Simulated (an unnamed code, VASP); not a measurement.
Al2O3: VASP beside the unnamed code

```
Al O
1.0
     2.79413    0.00000    0.00000
    -1.39707    2.41979    0.00000
     0.00000    0.00000    9.94927
Al O
2 3
Cartesian
  0.0000 0.0000 1.4923
  0.0000 0.0000 8.4570
  0.0000 1.6132 2.2119
  1.3971 0.8066 0.0000
  0.0000 1.6132 7.7374
```

Alike in both runs: task single point; functional r2SCAN; k mesh 12 × 12 × 4; occupations gaussian, width 0.05 eV; no spin polarisation.

|  | VASP | unnamed code |
| --- | --- | --- |
| version | VASP 6.6.1 | unnamed code |
| potentials or method | VASP PAW PBE potentials, release 64 (Al, O) | scalar-relativistic, plane waves, PAW |
| plane-wave cutoff (eV) | 520 | 500 |
| valence electrons in the cell | 24 | 24 |

VASP gave:

- gap on the k mesh at the Fermi level (eV): 5.98
- least direct gap on the mesh (eV): 5.98
- pressure (GPa): 0.5
- traceless stress, the component that is largest in VASP (GPa): -15.92
- rms of the force components (eV/Å): 0.492

**Question.** What did the unnamed code give for the same quantities?

**Answer.** gap on the k mesh at the Fermi level (eV): 5.96; least direct gap on the mesh (eV): 5.96; pressure (GPa): 0.6; traceless stress, the component that is largest in VASP (GPa): -15.58; rms of the force components (eV/Å): 0.494.

VASP's potentials were made for PBE, not for r2SCAN. Atom by atom the forces differ by 0.016 eV/Å (rms over components). With one functional, cell and mesh, what is left measures potentials, basis and numerics.

How long it took:

- unnamed code: 13 s of wall time on 1 thread of a virtual AMD Turin (Zen 5), started by `dft run input.yaml --threads 1 --pin off --max-ram 2560MiB --backend cpu --events-out ev --progress --plain --runs-dir out`.

Each time is that of a single run on a shared host, so it is rough. A time includes anything else that the run computed. The unnamed code was a development build. These times show the scale of the cost.
